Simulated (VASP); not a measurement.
# WS2 in VASP: notebook

Runs on WS2. Level: PBEsol. Tasks: single point.

All numbers are computed with VASP 6.6.1; they aren't measurements. Logs are shortened: lines on timing, memory, paths and dates and some standing lists are left out, and cuts for length are marked.

## 1. The cell of the first run

The typed cell holds 6 atoms: a = 2.957 Å, b = 3.126 Å, c = 12.809 Å, α = 90.00°, β = 90.00°, γ = 118.13°.

## 2. Single point, PBEsol (uniaxial strain along a: -6.0 %, then relaxed in part)

The input, INCAR:

```
PREC = Accurate ; ENCUT = 500
EDIFF = 1E-6 ; ISMEAR = 0
SIGMA = 0.02 ; LREAL = F
LASPH = T ; NELM = 120
ALGO = Normal ; ISIF = 2
LWAVE = F ; LCHARG = F
GGA = PS ; NBANDS = 35
GGA_COMPAT = F
```

The input, KPOINTS:

```
Automatic mesh
0
Gamma
  12 12 2
```

The input, POSCAR:

```
WS2
1.0
    2.9573177024      0.0025337723      0.0000000000
   -1.4762894620      2.7553449838      0.0000000000
    0.0000000000      0.0000000000     12.8088576934
W S
2 4
Direct
    0.3339426064      0.6678951142      0.2500000000
    0.6660573936      0.3321048858      0.7500000000
    0.3367078033      0.6738835569      0.6254541028
    0.6632921967      0.3261164431      0.1254541028
    0.3367078033      0.6738835569      0.8745458972
    0.6632921967      0.3261164431      0.3745458972
```

Potentials or basis: VASP PAW PBE potentials, release 64 (W_sv, S).

The run is started by

```bash
$ cat potpaw_PBE.64/W_sv/POTCAR potpaw_PBE.64/S/POTCAR > POTCAR
$ mpirun -np 1 vasp_std > vasp.out
```

OUTCAR:

```text
PREC = Accurate
   ENCUT = 500
   EDIFF = 1E-6
   ISMEAR = 0
   LREAL = F
   LASPH = T
   NELM = 120
   ISIF = 2
   GGA = PS

 ion  position               nearest neighbor table
   1  0.334  0.668  0.250-   4 2.37   6 2.37   4 2.37   6 2.37   4 2.42   6 2.42
   2  0.666  0.332  0.750-   3 2.37   5 2.37   3 2.37   5 2.37   3 2.42   5 2.42
   3  0.337  0.674  0.625-   2 2.37   2 2.37   2 2.42
   4  0.663  0.326  0.125-   1 2.37   1 2.37   1 2.42
   5  0.337  0.674  0.875-   2 2.37   2 2.37   2 2.42
   6  0.663  0.326  0.375-   1 2.37   1 2.37   1 2.42

  LATTYP: Found a simple monoclinic cell.
 ALAT       =     2.9573187878
 B/A-ratio  =     4.3312400902
 C/A-ratio  =     1.0570104675
 COS(beta)  =    -0.4715186729

  Lattice vectors:

 A1 = (   2.9573177024,   0.0025337723,   0.0000000000)
 A2 = (   0.0000000000,   0.0000000000, -12.8088576934)
 A3 = (  -1.4762894620,   2.7553449838,   0.0000000000)

Analysis of symmetry for initial positions (statically):
=====================================================================
 Subroutine PRICEL returns:
 Original cell was already a primitive cell.

 Routine SETGRP: Setting up the symmetry group for a
 simple monoclinic supercell.

 Subroutine GETGRP returns: Found  4 space group operations
 (whereof  2 operations were pure point group operations)
 out of a pool of  4 trial point group operations.

The static configuration has the point symmetry S_2 .
 The point group associated with its full space group is C_2h.

Analysis of symmetry for dynamics (positions and initial velocities):
=====================================================================
 Subroutine PRICEL returns:
 Original cell was already a primitive cell.

 Routine SETGRP: Setting up the symmetry group for a
 simple monoclinic supercell.

 Subroutine GETGRP returns: Found  4 space group operations
 (whereof  2 operations were pure point group operations)
 out of a pool of  4 trial point group operations.

The dynamic configuration has the point symmetry S_2 .
 The point group associated with its full space group is C_2h.

 Subroutine INISYM returns: Found  4 space group operations
 (whereof  2 operations are pure point group operations),
 and found     1 'primitive' translations

----------------------------------------------------------------------------------------

                                     Primitive cell

  volume of cell :     104.4200
[... 99 lines left out ...]
   EDIFFG = 0.1E-04   stopping-criterion for IOM
   NSW    =      0    number of steps for IOM
   IBRION =     -1    ionic relax: 0-MD 1-quasi-New 2-CG
   NFREE  =      0    steps in history (QN), initial steepest desc. (CG)
   ISIF   =      2    stress and relaxation
   ISYM   =      2    0-nonsym 1-usesym 2-fastsym
   POTIM  = 0.5000    time-step for ionic-motion
   TEBEG  =    0.0;   TEEND  =   0.0 temperature during run
   PSTRESS=    0.0 pullay stress
   NELECT =      52.0000    total number of electrons
   NUPDOWN=      -1.0000    fix difference up-down
   EMIN   =  10.00;   EMAX   =-10.00  energy-range for DOS
   EFERMI =   0.00;   METHOD = LEGACY
   ISMEAR =     0;   SIGMA  =   0.02  broadening in eV -4-tet -1-fermi 0-gaus
   EFERMI_NEDOS =   21; number of points for ismear=-14 and -15
   IALGO  =     38    algorithm
   IMIX   =      4    mixing-type and parameters
     AMIX     =   0.40;   BMIX     =  1.00
     AMIX_MAG =   1.60;   BMIX_MAG =  1.00
  volume/ion in A,a.u.               =      17.40       117.44
  Fermi-wavevector in a.u.,A,eV,Ry     =   1.297622  2.452149 22.909785  1.683822
  Thomas-Fermi vector in A             =   2.429002
   LORBIT       =      0    0 simple, 1 ext, 2 COOP (PROOUT), +10 PAW based schemes
   GGA     = PS    functional components
   LHFCALC =     F    Hartree Fock is set to
   AEXX    =    0.0000 exact exchange contribution
   IVDW    =     0    specifies the selected vdW correction
   LEPSILON=     F    determine dielectric tensor
   LRPA    =     F    only Hartree local field effects (RPA)
 non-spin polarized calculation
 Gauss-broadening in eV      SIGMA  =   0.02
  energy-cutoff  :      500.00
  volume of cell :      104.42
 maximum number of plane-waves:      2684
 NGX is ok and might be reduce to    24

 number of electron      51.9999995 magnetization

 Free energy of the ion-electron system (eV)
  ---------------------------------------------------
  ext. energy  EPLUGINS =         0.00000000
  ---------------------------------------------------
  free energy    TOTEN  =       -50.20758180 eV

  energy without entropy =      -50.20758180  energy(sigma->0) =      -50.20758180

 E-fermi :   7.4273     XC(G=0): -11.1534

 val. band max:        7.1514154319   @ k =   0.0000   0.0000   0.0000
 cond. band min:       8.3653134412   @ k =  -0.3333   0.1667   0.0000
 fundamental gap:      1.2138980093
 Fermi energy:         7.4272966967

 k-point     1 :       0.0000    0.0000    0.0000
  band No.  band energies     occupation
      1     -66.8447      2.00000
      2     -66.8447      2.00000
      3     -31.1958      2.00000
      4     -31.1958      2.00000
      5     -30.9708      2.00000
      6     -30.9708      2.00000
[... 901 lines left out ...]
     34      12.4478      0.00000
     35      13.1838      0.00000

 [... further k-points ...]

------------------------ aborting loop because EDIFF is reached ----------------------------------------

  FORCE on cell =-STRESS in cart. coord.  units (eV):
  Direction    XX          YY          ZZ          XY          YZ          ZX
  --------------------------------------------------------------------------------------
  -------------------------------------------------------------------------------------
  Total       11.7801813      0.0051704      0.1003852     -0.1108533      0.0000000      0.0000000
  in kB      180.7502349      0.0793321      1.5402684     -1.7008876      0.0000000      0.0000000
  external PRESSURE =      60.7899452 kB  Pullay stress =       0.0000000 kB

 VOLUME and BASIS-vectors are now :
 -----------------------------------------------------------------------------
  energy-cutoff  :      500.00
  volume of cell :      104.42
      direct lattice vectors                 reciprocal lattice vectors
     2.957317702  0.002533772  0.000000000     0.337989102  0.181091570  0.000000000
    -1.476289462  2.755344984  0.000000000    -0.000310810  0.362764431  0.000000000
     0.000000000  0.000000000 12.808857693     0.000000000  0.000000000  0.078070974

 POSITION                                       TOTAL-FORCE (eV/Angst)
 -----------------------------------------------------------------------------------
      0.00157      1.84113      3.20221        -0.000044      0.002300      0.000000
      1.47946      0.91675      9.60664         0.000044     -0.002300      0.000000
      0.00090      1.85763      8.01135        -0.000028      0.001066     -0.022618
      1.48012      0.90024      1.60692         0.000028     -0.001066     -0.022618
      0.00090      1.85763     11.20193        -0.000028      0.001066      0.022618
      1.48012      0.90024      4.79751         0.000028     -0.001066      0.022618
 -----------------------------------------------------------------------------------
    total drift:                                0.000000      0.000000      0.000000

  FREE ENERGIE OF THE ION-ELECTRON SYSTEM (eV)
  ---------------------------------------------------
  free  energy   TOTEN  =       -50.2075818038 eV

  energy  without entropy=      -50.2075818038  energy(sigma->0) =      -50.20758180
```

OSZICAR:

```text
N       E                     dE             d eps       ncg     rms          rms(c)
DAV:   1     0.504245443375E+03    0.50425E+03   -0.27892E+04 11320   0.145E+03
DAV:   2    -0.198036679020E+02   -0.52405E+03   -0.50534E+03 11946   0.405E+02
DAV:   3    -0.518296557887E+02   -0.32026E+02   -0.31441E+02 12963   0.959E+01
DAV:   4    -0.525934112841E+02   -0.76376E+00   -0.76022E+00 12576   0.154E+01
DAV:   5    -0.526087646960E+02   -0.15353E-01   -0.15345E-01 12599   0.233E+00    0.424E+01
DAV:   6    -0.505894927180E+02    0.20193E+01   -0.62981E+00 12094   0.170E+01    0.179E+01
DAV:   7    -0.503641212525E+02    0.22537E+00   -0.26472E+00 11534   0.790E+00    0.646E+00
DAV:   8    -0.502098288239E+02    0.15429E+00   -0.47429E-01 11865   0.454E+00    0.231E+00
DAV:   9    -0.502113832174E+02   -0.15544E-02   -0.57243E-02 12500   0.118E+00    0.132E+00
DAV:  10    -0.502082220390E+02    0.31612E-02   -0.31479E-02 12192   0.115E+00    0.522E-01
DAV:  11    -0.502075698720E+02    0.65217E-03   -0.45726E-03 11317   0.422E-01    0.134E-01
DAV:  12    -0.502075668350E+02    0.30369E-05   -0.18723E-04 11917   0.761E-02    0.569E-02
DAV:  13    -0.502075796903E+02   -0.12855E-04   -0.24552E-05 11707   0.299E-02    0.308E-02
DAV:  14    -0.502075828690E+02   -0.31786E-05   -0.12997E-05 10838   0.184E-02    0.329E-02
DAV:  15    -0.502075817480E+02    0.11209E-05   -0.40535E-06  9909   0.141E-02    0.149E-02
DAV:  16    -0.502075818038E+02   -0.55804E-07   -0.88033E-07  5882   0.433E-03
   1 F= -.50207582E+02 E0= -.50207582E+02  d E =-.906081E-87
```

stdout:

```text
POSCAR found type information on POSCAR W S
 POSCAR found :  2 types and       6 ions
 scaLAPACK will be used
 -----------------------------------------------------------------------------
|                                                                             |
|                                                                             |
|     You enforced a specific xc type in the INCAR file but a different       |
|     I HOPE YOU KNOW WHAT YOU ARE DOING!                                     |
|                                                                             |
 -----------------------------------------------------------------------------

 LDA part: xc-table for (Slater+PW92), standard interpolation
 POSCAR, INCAR and KPOINTS ok, starting setup
 FFT: planning ... GRIDC
 FFT: planning ... GRID_SOFT
 FFT: planning ... GRID
 WAVECAR not read
 entering main loop
```

Wall time 6.8 min (1 thread of Oxide Virtual Turin-like, shared host); peak memory 0.47 GiB.

What came out:

```yaml
Free_energy: -50.2076 eV
Pressure: 6.1 GPa
Largest_force: 0.023 eV/Å
Band_gap_on_the_k_mesh: 1.21 eV (least direct gap 2.22 eV)
```

Forces in eV/Å, atoms in the order of the input:
```
W    0.000  0.002  0.000
W    0.000 -0.002  0.000
S    0.000  0.001 -0.023
S    0.000 -0.001 -0.023
S    0.000  0.001  0.023
S    0.000 -0.001  0.023
```

Stress tensor (GPa, compression positive):
```
18.08 -0.17  0.00
-0.17  0.01  0.00
 0.00  0.00  0.15
```

Caveat: the cell differs from its parent crystal (uniaxial strain along a: -6.0 %, then relaxed in part); the stress differs along the axes, from 0 to 18 GPa; the PAW data sets were made with another functional, which shifts forces and pressure a little; spin-orbit coupling is left out, which moves the levels of the heavy elements; this functional lacks dispersion, which binds layers or chains, so the pressure and a relaxed spacing across them are unreliable.

## 3. Single point, PBEsol (uniaxial strain along a: -6.0 %)

The input, INCAR:

```
SYSTEM = WS2
ALGO     = Normal         ! electronic algorithm
EDIFF    = 1E-6           ! SCF threshold, eV
ENCUT    = 500            ! plane-wave cutoff, eV
GGA      = PS             ! functional
GGA_COMPAT= .False.      
ISIF     = 2              ! what is computed and relaxed
ISMEAR   = 0              ! smearing method
LASPH    = .True.         ! aspherical terms in the spheres
LCHARG   = .False.        ! write CHGCAR
LREAL    = .False.        ! projectors in reciprocal space
LWAVE    = .False.        ! write WAVECAR
NBANDS   = 35             ! bands
NELM     = 120            ! most SCF steps
PREC     = Accurate       ! precision mode
SIGMA    = 0.02           ! smearing width, eV
```

The input, KPOINTS:

```
k-points
0
Gamma
  12 12 2
  0 0 0
```

The input, POSCAR:

```
WS2
1.0
    2.9573187878      0.0000000000      0.0000000000
   -1.4786593939      2.7654573354      0.0000000000
    0.0000000000      0.0000000000     12.8951732013
W S
2 4
Direct
    0.3335766073      0.6671437979      0.2500000000
    0.6664233927      0.3328562021      0.7500000000
    0.3358134960      0.6719108414      0.6258784343
    0.6641865040      0.3280891586      0.1258784343
    0.3358134960      0.6719108414      0.8741215657
    0.6641865040      0.3280891586      0.3741215657
```

Potentials or basis: VASP PAW PBE potentials, release 64 (W_sv, S).

The run is started by

```bash
$ cat potpaw_PBE.64/W_sv/POTCAR potpaw_PBE.64/S/POTCAR > POTCAR
$ mpirun -np 1 vasp_std > vasp.out
```

Run time: 7.6 min. Hardware: 1 thread of Oxide Virtual Turin-like, shared host; peak memory 0.47 GiB.

Results (log left out):

```
Free energy            : -50.2039 eV
Pressure               : 4.9 GPa
Largest force          : 0.164 eV/Å
Band gap on the k mesh : 1.26 eV (least direct gap 2.21 eV)
```

Forces in eV/Å, atoms in the order of the input:
```
W    0.009  0.164  0.000
W   -0.009 -0.164  0.000
S    0.005  0.082  0.114
S   -0.005 -0.082  0.114
S    0.005  0.082 -0.114
S   -0.005 -0.082 -0.114
```

Stress tensor (GPa, compression positive):
```
17.44  0.01  0.00
 0.01 -1.44  0.00
 0.00  0.00 -1.29
```

Levels at points of the mesh, in eV from the valence-band top:
| k point | band 23 | band 24 | band 25 | band 26 | band 27 | band 28 | band 29 | band 30 |
| --- | --- | --- | --- | --- | --- | --- | --- | --- |
| (0.00, 0.00, 0.00) | -1.17 | -1.14 | -1.12 | 0.00 | 2.58 | 2.71 | 2.72 | 2.72 |
| (0.50, 0.00, 0.00) | -1.48 | -1.35 | -1.10 | -1.04 | 2.87 | 2.95 | 3.29 | 3.46 |
| (0.50, 0.50, 0.00) | -1.48 | -1.34 | -1.10 | -1.04 | 2.87 | 2.95 | 3.29 | 3.46 |
| (0.00, 0.50, 0.00) | -1.57 | -1.48 | -0.56 | -0.45 | 3.17 | 3.20 | 3.25 | 3.45 |
| (0.00, 0.00, 0.50) | -1.13 | -1.13 | -0.35 | -0.35 | 2.64 | 2.64 | 2.72 | 2.72 |
| (0.50, 0.00, 0.50) | -1.41 | -1.41 | -1.07 | -1.07 | 2.93 | 2.93 | 3.50 | 3.50 |
| (0.50, 0.50, 0.50) | -1.41 | -1.41 | -1.07 | -1.07 | 2.93 | 2.93 | 3.50 | 3.50 |
| (0.00, 0.50, 0.50) | -1.51 | -1.51 | -0.51 | -0.51 | 3.18 | 3.18 | 3.36 | 3.36 |

Caveat: the cell differs from its parent crystal (uniaxial strain along a: -6.0 %); the stress differs along the axes, from -1 to 17 GPa; the PAW data sets were made with another functional, which shifts forces and pressure a little; spin-orbit coupling is left out, which moves the levels of the heavy elements.
